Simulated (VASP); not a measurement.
# Mg: single point with LDA

Mg:

```xyz
1
Lattice="-1.8614 1.8614 1.7284 1.8614 -1.8614 1.7284 1.8614 1.8614 -1.7284" Properties=species:S:1:pos:R:3 pbc="T T T"
Mg    0.0000    0.0000    0.0000
```

This cell differs from its parent crystal: strain +0.050 along x and y, -0.025 along z.

- Program: VASP 6.6.1
- Task: single point
- Functional: LDA
- Potentials or basis: VASP PAW LDA potentials, release 64 (Mg)
- Cutoff: 520 eV
- k mesh: 18 × 18 × 18
- Occupations: gaussian, width 0.15 eV
- Spin: no spin polarisation

| Property | Result |
| --- | --- |
| Pressure | -3.5 GPa |
| Band gap on the k mesh | zero (bands 1 and 2 overlap by 4.46 eV) |

Levels at points of the mesh, in eV from the Fermi level:
| k point | band 1 | band 2 | band 3 | band 4 |
| --- | --- | --- | --- | --- |
| (0.00, 0.00, 0.00) | -6.74 | 11.75 | 13.20 | 13.20 |
| (0.50, 0.00, 0.00) | -1.27 | -0.76 | 8.10 | 8.52 |
| (0.50, 0.50, 0.00) | -1.58 | -1.29 | 9.38 | 9.71 |
| (0.50, 0.50, 0.50) | 3.17 | 3.17 | 3.74 | 4.16 |

Wall time 28 s on 1 thread of Intel Xeon 8481C, on a shared host, peak memory 0.19 GiB.

Caveat: the cell differs from its parent crystal (strain +0.050 along x and y, -0.025 along z); the cell stands under tension.
